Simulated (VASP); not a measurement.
The system is Ge2Pd.

```xyz
3
Lattice="1.7005 0.9818 5.1359 -1.7005 0.9818 5.1359 0.0000 -1.9636 5.1359" Properties=species:S:1:pos:R:3 pbc="T T T"
Ge    0.0000    0.0000   11.5558
Ge    0.0000    0.0000    3.8519
Pd    0.0000    0.0000    0.0000
```

```yaml
Program: VASP 6.6.1
Task: relaxation of cell and atoms
Functional: PBE
Potentials_or_basis: VASP PAW PBE potentials, release 64 (Ge_d, Pd_sv_GW)
Cutoff: 630 eV
k_mesh: 6 × 6 × 6
Occupations: gaussian, width 0.1 eV
Spin: no spin polarisation
```

At the start: pressure 31.5 GPa; volume 17.15 Å³/atom.

Q: How do energy, volume and symmetry change on relaxing?

A: Over 24 steps the energy falls by 556.2 meV/atom and the volume is 17.42 Å³/atom (+1.6 %); space group R-3m (No. 166, to 0.1 Å) before and after.

The path:
```csv
step,energy change (eV),largest force (eV/Å),pressure (GPa),volume (Å³)
1,0.0000,3.7572,31.53,51.45
2,-0.1267,0.6812,-13.26,80.87
3,-1.2035,0.5599,-2.61,63.58
4,-1.2073,0.6429,-1.85,62.99
5,-1.2077,0.7017,-1.25,62.58
6,-1.2593,0.7015,-1.01,61.48
7,-1.3947,0.5729,0.09,58.26
8,-1.4341,0.0558,5.90,52.16
9,-1.4613,0.3880,2.33,55.15
10,-1.4669,0.3567,2.93,54.42
11,-1.4965,0.0504,-0.36,55.50
12,-1.4965,0.0526,-0.41,55.51
13,-1.5040,0.0934,-0.45,55.36
14,-1.5324,0.1728,-0.62,54.86
15,-1.6129,0.2133,-1.27,53.76
16,-1.5987,0.6249,0.58,51.07
17,-1.6481,0.3762,-1.02,52.79
18,-1.6504,0.4294,-0.85,52.47
19,-1.6578,0.3429,0.02,51.85
20,-1.6581,0.3030,0.37,51.65
21,-1.6635,0.2029,0.20,51.83
22,-1.6685,0.0227,-0.07,52.20
23,-1.6686,0.0022,-0.10,52.26
24,-1.6686,0.0072,-0.10,52.27
```

Final structure:
```xyz
3
Lattice="1.5866 0.9160 5.9936 -1.5866 0.9160 5.9936 0.0000 -1.8321 5.9936" Properties=species:S:1:pos:R:3 pbc="T T T"
Ge    0.0000    0.0000   13.9313
Ge    0.0000    0.0000    4.0496
Pd    0.0000    0.0000   17.9809
```

Caveat: the k points lie up to 0.39 Å⁻¹ apart in the final cell, too coarse for converged energies and pressures of a metal.

The PBE cell relaxation behind this (3 atoms in its input) took 49 min of wall time on one MPI rank of Intel Xeon Platinum 8488C (Sapphire Rapids). The command was `mpirun -np 1 vasp_std > vasp.out`. The host was shared with other jobs.
